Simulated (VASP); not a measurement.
# Be3Se2S (P1) in VASP: single point with PBE

Aim: the single point of Be3Se2S with PBE.

Everything below comes from runs of VASP 6.6.1. Logs are shortened: lines on timing, memory, paths and dates and some standing lists are left out, and cuts for length are marked.

**1. The cell of the first run**

The typed cell holds 6 atoms: a = 5.031 Å, b = 3.638 Å, c = 6.216 Å, α = 72.94°, β = 113.95°, γ = 90.08°.

The cell was generated, and may not be a known phase.

**2. Single point, PBE**

INCAR

```
ALGO = Normal
EDIFF = 1E-6
ENCUT = 600
GGA = PE
GGA_COMPAT = False
ISIF = 2
ISMEAR = 0
LASPH = True
LCHARG = True
LELF = True
LREAL = False
LVHAR = True
LWAVE = False
NBANDS = 21
NELM = 120
PREC = Accurate
SIGMA = 0.15
```

KPOINTS

```
k-points
0
Gamma
  3 3 2
```

POSCAR

```
Be3Se2S
1.0
    4.8631979897     -0.3665163621     -1.2346961236
    0.4136515922      3.5660418578      0.5916802806
   -0.9993463400      0.9710086149      6.0578844188
Be Se S
3 2 1
Direct
    0.7147221610      0.5900640536      0.0073258383
    0.3949336311      0.9095686551      0.3679177121
    0.0808544529      0.2498988948      0.6876081144
   -0.0230126883      0.0848682251      0.0183885304
    0.6460774477      0.4154835341      0.3563720066
    0.3114259855      0.7501165973      0.6873887881
```

Potentials or basis: VASP PAW PBE potentials, release 64 (Be, Se, S).

Run with:

```sh
$ cat potpaw_PBE.64/Be/POTCAR potpaw_PBE.64/Se/POTCAR potpaw_PBE.64/S/POTCAR > POTCAR
$ mpirun -np 1 vasp_std > vasp.out
```

OUTCAR:

```text
EDIFF = 1E-6
   ENCUT = 600
   GGA = PE
   ISIF = 2
   ISMEAR = 0
   LASPH = True
   LREAL = False
   NELM = 120
   PREC = Accurate

 ion  position               nearest neighbor table
   1  0.715  0.590  0.007-   6 2.11   4 2.23   4 2.23   5 2.24
   2  0.395  0.910  0.368-   6 2.11   5 2.23   5 2.23   4 2.24
   3  0.081  0.250  0.688-   6 2.16   6 2.16   5 2.24   4 2.24
   4  0.977  0.085  0.018-   1 2.23   1 2.23   3 2.24   2 2.24
   5  0.646  0.415  0.356-   2 2.23   2 2.23   3 2.24   1 2.24
   6  0.311  0.750  0.687-   2 2.11   1 2.11   3 2.16   3 2.16

  LATTYP: Found a triclinic cell.
 ALAT       =    10.8685478802
 B/A-ratio  =     0.3347627814
 C/A-ratio  =     0.9902816977
 COS(alpha) =     0.0000888071
 COS(beta)  =     0.4954533389
 COS(gamma) =     0.8372782631

  Lattice vectors:

 A1 = (   0.1720431556,  -8.1030923305,  -7.2412449800)
 A2 = (  -0.4136515922,  -3.5660418578,  -0.5916802806)
 A3 = (  -2.4508537175,   1.9905409901, -10.2893924334)

Analysis of symmetry for initial positions (statically):
=====================================================================
 Subroutine PRICEL returns:
 Original cell was already a primitive cell.

 Routine SETGRP: Setting up the symmetry group for a
 triclinic supercell.

 Subroutine GETGRP returns: Found  1 space group operations
 (whereof  1 operations were pure point group operations)
 out of a pool of  2 trial point group operations.

The static configuration has the point symmetry C_1 .

Analysis of symmetry for dynamics (positions and initial velocities):
=====================================================================
 Subroutine PRICEL returns:
 Original cell was already a primitive cell.

 Routine SETGRP: Setting up the symmetry group for a
 triclinic supercell.

 Subroutine GETGRP returns: Found  1 space group operations
 (whereof  1 operations were pure point group operations)
 out of a pool of  2 trial point group operations.

The dynamic configuration has the point symmetry C_1 .

 Subroutine INISYM returns: Found  1 space group operations
 (whereof  1 operations are pure point group operations),
 and found     1 'primitive' translations

----------------------------------------------------------------------------------------

                                     Primitive cell

  volume of cell :      98.5031

  direct lattice vectors                    reciprocal lattice vectors
     4.863197990 -0.366516362 -1.234696124     0.213476857 -0.031442112  0.040256278
     0.413651592  3.566041858  0.591680281     0.010369345  0.286557358 -0.044221229
    -0.999346340  0.971008615  6.057884419     0.042497297 -0.034396792  0.177598156

  length of vectors
     5.030855141  3.638385318  6.216069053     0.219502945  0.290134727  0.185823207

  position of ions in fractional coordinates (direct lattice)
     0.714722161  0.590064054  0.007325838
     0.394933631  0.909568655  0.367917712
     0.080854453  0.249898895  0.687608114
     0.976987312  0.084868225  0.018388530
     0.646077448  0.415483534  0.356372007
     0.311425986  0.750116597  0.687388788

  ion indices of the primitive-cell ions
   primitive index   ion index
                 1           1
                 2           2
                 3           3
                 4           4
                 5           5
                 6           6

----------------------------------------------------------------------------------------

 KPOINTS: k-points

Automatic generation of k-mesh.
 Grid dimensions read from file:
 generate k-points for:    3    3    2

 Generating k-lattice:

  Cartesian coordinates                     Fractional coordinates (reciprocal lattice)
     0.071158952 -0.010480704  0.013418759     0.333333333 -0.000000000  0.000000000
     0.003456448  0.095519119 -0.014740410     0.000000000  0.333333333  0.000000000
     0.021248648 -0.017198396  0.088799078    -0.000000000  0.000000000  0.500000000

  Length of vectors
     0.073167648  0.096711576  0.092911604

  Shift w.r.t. Gamma in fractional coordinates (k-lattice)
     0.000000000  0.000000000  0.000000000

 Subroutine IBZKPT returns following result:
 ===========================================

 Found     10 irreducible k-points:

 Following reciprocal coordinates:
            Coordinates               Weight
  0.000000  0.000000  0.000000      1.000000
  0.333333  0.000000  0.000000      2.000000
 -0.000000  0.333333  0.000000      2.000000
  0.333333  0.333333  0.000000      2.000000
 -0.333333  0.333333  0.000000      2.000000
 -0.000000  0.000000  0.500000      1.000000
  0.333333 -0.000000  0.500000      2.000000
 -0.000000  0.333333  0.500000      2.000000
  0.333333  0.333333  0.500000      2.000000
 -0.333333  0.333333  0.500000      2.000000
   k-points           NKPTS =     10   k-points in BZ     NKDIM =     10   number of bands    NBANDS=     21
   number of dos      NEDOS =    301   number of ions     NIONS =      6
   total plane-waves  NPLWV =  60000
   dimension x,y,z NGX =    40 NGY =   30 NGZ =   50
   dimension x,y,z NGXF=    80 NGYF=   60 NGZF=  100
   ions per type =               3   2   1
   NGX,Y,Z   is equivalent  to a cutoff of  13.22, 13.71, 13.37 a.u.
   NGXF,Y,Z  is equivalent  to a cutoff of  26.44, 27.42, 26.74 a.u.
 SYSTEM =  unknown system
   PREC   = accura    normal or accurate (medium, high low for compatibility)
   ISTART =      0    job   : 0-new  1-cont  2-samecut
   ICHARG =      2    charge: 1-file 2-atom 10-const
   ISPIN  =      1    spin polarized calculation?
   LNONCOLLINEAR =      F non collinear calculations
   LSORBIT =      F    spin-orbit coupling
   LASPH  =      T    aspherical Exc in radial PAW
   ENCUT  =  600.0 eV  44.10 Ry    6.64 a.u.  10.05  7.27 12.42*2*pi/ulx,y,z
   NELM   =    120;   NELMIN=  2; NELMDL= -5     # of ELM steps
   EDIFF  = 0.1E-05   stopping-criterion for ELM
   LREAL  =      F    real-space projection
   EDIFFG = 0.1E-04   stopping-criterion for IOM
   NSW    =      0    number of steps for IOM
   IBRION =     -1    ionic relax: 0-MD 1-quasi-New 2-CG
   NFREE  =      0    steps in history (QN), initial steepest desc. (CG)
   ISIF   =      2    stress and relaxation
   ISYM   =      2    0-nonsym 1-usesym 2-fastsym
   POTIM  = 0.5000    time-step for ionic-motion
   TEBEG  =    0.0;   TEEND  =   0.0 temperature during run
   PSTRESS=    0.0 pullay stress
   NELECT =      24.0000    total number of electrons
   NUPDOWN=      -1.0000    fix difference up-down
   EMIN   =  10.00;   EMAX   =-10.00  energy-range for DOS
   EFERMI =   0.00;   METHOD = LEGACY
   ISMEAR =     0;   SIGMA  =   0.15  broadening in eV -4-tet -1-fermi 0-gaus
   EFERMI_NEDOS =   21; number of points for ismear=-14 and -15
   IALGO  =     38    algorithm
   IMIX   =      4    mixing-type and parameters
     AMIX     =   0.40;   BMIX     =  1.00
     AMIX_MAG =   1.60;   BMIX_MAG =  1.00
  volume/ion in A,a.u.               =      16.42       110.79
  Fermi-wavevector in a.u.,A,eV,Ry     =   1.022497  1.932238 14.224882  1.045499
  Thomas-Fermi vector in A             =   2.156179
   LORBIT       =      0    0 simple, 1 ext, 2 COOP (PROOUT), +10 PAW based schemes
   GGA     = PE    functional components
   LHFCALC =     F    Hartree Fock is set to
   AEXX    =    0.0000 exact exchange contribution
   IVDW    =     0    specifies the selected vdW correction
   LEPSILON=     F    determine dielectric tensor
   LRPA    =     F    only Hartree local field effects (RPA)
 non-spin polarized calculation
 Gauss-broadening in eV      SIGMA  =   0.15
  energy-cutoff  :      600.00
  volume of cell :       98.50
 maximum number of plane-waves:      3301
   NGX = 21   NGY = 15   NGZ = 25

 number of electron      24.0000001 magnetization

 Free energy of the ion-electron system (eV)
  ---------------------------------------------------
  ext. energy  EPLUGINS =         0.00000000
  ---------------------------------------------------
  free energy    TOTEN  =       -27.53595344 eV

  energy without entropy =      -27.53595344  energy(sigma->0) =      -27.53595344

 E-fermi :   4.1182     XC(G=0):  -9.4377

 val. band max:        3.4573247275   @ k =   0.0000   0.0000   0.0000
 cond. band min:       6.1331450114   @ k =  -0.0000   0.0000   0.5000
 fundamental gap:      2.6758202839
 Fermi energy:         4.1181839152

 k-point     1 :       0.0000    0.0000    0.0000
  band No.  band energies     occupation
      1     -10.2123      2.00000
      2      -8.5253      2.00000
      3      -8.3509      2.00000
      4      -1.1680      2.00000
      5      -1.0248      2.00000
      6      -0.6087      2.00000
[... 13 lines left out ...]
     20      12.2475      0.00000
     21      12.3350      0.00000

 k-point     2 :       0.3333    0.0000    0.0000
  band No.  band energies     occupation
      1      -9.7666      2.00000
      2      -8.8383      2.00000
      3      -8.6953      2.00000
      4      -2.0424      2.00000
      5      -1.1707      2.00000
      6       0.9873      2.00000
[... 13 lines left out ...]
     20      10.4811      0.00000
     21      10.7521      0.00000

 k-point     3 :      -0.0000    0.3333    0.0000
  band No.  band energies     occupation
      1      -9.4784      2.00000
      2      -8.4929      2.00000
      3      -8.3085      2.00000
      4      -1.3563      2.00000
      5      -1.0277      2.00000
      6      -0.3015      2.00000
[... 13 lines left out ...]
     20      10.9541      0.00000
     21      11.0806      0.00000

 k-point     4 :       0.3333    0.3333    0.0000
  band No.  band energies     occupation
      1      -9.2913      2.00000
      2      -8.5598      2.00000
      3      -8.3828      2.00000
      4      -1.2342      2.00000
      5      -1.0818      2.00000
      6      -1.0760      2.00000
[... 13 lines left out ...]
     20      12.1977      0.00000
     21      12.4576      0.00000

 k-point     5 :      -0.3333    0.3333    0.0000
  band No.  band energies     occupation
      1      -9.0621      2.00000
      2      -8.7138      2.00000
      3      -8.5259      2.00000
      4      -1.7296      2.00000
      5      -1.2552      2.00000
      6      -0.9254      2.00000
[... 13 lines left out ...]
     20      11.1919      0.00000
     21      11.4732      0.00000

 k-point     6 :      -0.0000    0.0000    0.5000
  band No.  band energies     occupation
      1      -9.5646      2.00000
      2      -9.4737      2.00000
      3      -8.3255      2.00000
      4      -1.4887      2.00000
      5       0.0111      2.00000
      6       0.4483      2.00000
[... 13 lines left out ...]
     20       9.9885      0.00000
     21      11.1450      0.00000

 k-point     7 :       0.3333   -0.0000    0.5000
  band No.  band energies     occupation
      1      -9.5617      2.00000
      2      -8.9749      2.00000
      3      -8.8529      2.00000
      4      -1.7900      2.00000
      5      -0.6312      2.00000
      6      -0.0208      2.00000
[... 13 lines left out ...]
     20       9.7748      0.00000
     21      11.8551      0.00000

 k-point     8 :      -0.0000    0.3333    0.5000
  band No.  band energies     occupation
      1      -9.2769      2.00000
      2      -8.6695      2.00000
      3      -8.4227      2.00000
      4      -1.1571      2.00000
      5      -1.0228      2.00000
      6      -0.5034      2.00000
[... 13 lines left out ...]
     20      11.9091      0.00000
     21      12.1168      0.00000

 k-point     9 :       0.3333    0.3333    0.5000
  band No.  band energies     occupation
      1      -8.9139      2.00000
      2      -8.7118      2.00000
      3      -8.7019      2.00000
      4      -1.8247      2.00000
      5      -1.0302      2.00000
      6      -0.9158      2.00000
[... 13 lines left out ...]
     20      10.5699      0.00000
     21      10.8372      0.00000

 k-point    10 :      -0.3333    0.3333    0.5000
  band No.  band energies     occupation
      1      -9.2327      2.00000
      2      -8.6203      2.00000
      3      -8.4009      2.00000
      4      -1.4660      2.00000
      5      -1.3013      2.00000
      6      -1.0443      2.00000
[... 13 lines left out ...]
     20      11.9036      0.00000
     21      12.1544      0.00000

------------------------ aborting loop because EDIFF is reached ----------------------------------------

  FORCE on cell =-STRESS in cart. coord.  units (eV):
  Direction    XX          YY          ZZ          XY          YZ          ZX
  --------------------------------------------------------------------------------------
  -------------------------------------------------------------------------------------
  Total        0.0868022      0.0819341      0.0328363      0.0225522     -0.0104068      0.0364239
  in kB        1.4118586      1.3326783      0.5340895      0.3668175     -0.1692692      0.5924436
  external PRESSURE =       1.0928755 kB  Pullay stress =       0.0000000 kB

 VOLUME and BASIS-vectors are now :
 -----------------------------------------------------------------------------
  energy-cutoff  :      600.00
  volume of cell :       98.50
      direct lattice vectors                 reciprocal lattice vectors
     4.863197990 -0.366516362 -1.234696124     0.213476857 -0.031442112  0.040256278
     0.413651592  3.566041858  0.591680281     0.010369345  0.286557358 -0.044221229
    -0.999346340  0.971008615  6.057884419     0.042497297 -0.034396792  0.177598156

 POSITION                                       TOTAL-FORCE (eV/Angst)
 -----------------------------------------------------------------------------------
      3.71260      1.84935     -0.48896        -0.005182      0.005877     -0.006736
      1.92921      3.45606      2.27935        -0.002489      0.003196      0.003804
     -0.19058      1.52919      4.21348         0.009646      0.004169     -0.007163
      4.76801     -0.03758     -1.04467        -0.000200     -0.005583      0.001794
      2.95773      1.59087      1.60698         0.001150     -0.004128      0.005777
      1.13787      3.22826      4.22343        -0.002926     -0.003531      0.002523
 -----------------------------------------------------------------------------------
    total drift:                                0.000194     -0.000214     -0.000086

  FREE ENERGIE OF THE ION-ELECTRON SYSTEM (eV)
  ---------------------------------------------------
  free  energy   TOTEN  =       -27.5359534374 eV

  energy  without entropy=      -27.5359534374  energy(sigma->0) =      -27.53595344
```

Wall time 57 s (1 thread of Intel Xeon 8481C, shared host); peak memory 0.24 GiB.

What came out:

* Free energy: -27.5360 eV
* Pressure: 0.1 GPa
* Largest force: 0.013 eV/Å
* Band gap on the k mesh: 2.68 eV (least direct gap 2.90 eV)

Forces on the atoms (eV/Å):
```
Be  -0.005  0.006 -0.007
Be  -0.002  0.003  0.004
Be   0.010  0.004 -0.007
Se   0.000 -0.006  0.002
Se   0.001 -0.004  0.006
S   -0.003 -0.004  0.003
```

Levels at points of the mesh, in eV from the valence-band top:
```
           k point  band 9  band 10  band 11  band 12  band 13  band 14  band 15  band 16
(0.00, 0.00, 0.00)   -1.70    -0.02    -0.02     0.00     3.94     4.36     4.65     5.10
(0.00, 0.00, 0.50)   -1.98    -1.55    -0.86    -0.22     2.68     4.27     5.20     5.61
```

Caveat: the k points lie up to 0.61 Å⁻¹ apart. A k mesh can miss the band edges.
